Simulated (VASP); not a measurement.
# HoSiI4: single point with PBE

HoSiI4:

```xyz
6
Lattice="0.0000 4.7149 4.7149 4.7149 0.0000 4.7149 4.7149 4.7149 0.0000" Properties=species:S:1:pos:R:3 pbc="T T T"
Ho    0.0000    0.0000    0.0000
Si    7.0723    7.0723    7.0723
I     3.5319    5.8979    5.8979
I     3.5319    3.5319    3.5319
I     5.8979    3.5319    5.8979
I     5.8979    5.8979    3.5319
```

The cell was built from a structure type or drawn by symmetry, and may not be a known phase.

```yaml
Program: VASP 6.6.1
Task: single point
Functional: PBE
Potentials_or_basis: VASP PAW PBE potentials, release 64 (Ho_3, Si, I), 4f in core
Cutoff: 500 eV
k_mesh: 3 × 3 × 3
Occupations: gaussian, width 0.2 eV
Spin: no spin polarisation
```

```
Pressure               : 0.0 GPa
Largest force          : 0.077 eV/Å
Band gap on the k mesh : zero (an odd number of electrons rules out a gap without spin polarisation)
```

Forces in eV/Å, atoms in the order of the input:
```
Ho   0.000  0.000  0.000
Si   0.000  0.000  0.000
I    0.044 -0.044 -0.044
I    0.044  0.044  0.044
I   -0.044  0.044 -0.044
I   -0.044 -0.044  0.044
```

Levels at points of the mesh, in eV from the Fermi level:
| k point | band 18 | band 19 | band 20 | band 21 | band 22 | band 23 | band 24 | band 25 |
| --- | --- | --- | --- | --- | --- | --- | --- | --- |
| (0.00, 0.00, 0.00) | -0.49 | -0.49 | -0.49 | -0.15 | 0.45 | 0.45 | 0.45 | 1.59 |

Run time: 28 s on 1 thread of Intel(R) Xeon(R) 6975P-C (Granite Rapids), with other jobs on the host, peak memory 0.35 GiB.

Caveat: the k points lie up to 0.38 Å⁻¹ apart, too coarse for converged energies and pressures of a metal; spin-orbit coupling is left out, which moves the levels of the heavy elements; the 4f electrons are frozen in the core, so they carry no moment and show no levels; an odd number of electrons without spin polarisation forces a metal; a magnetic or distorted state may lie lower; the run has no spin polarisation. Spin polarisation is off, so any magnetic state and its effect on volume and gap are missing.
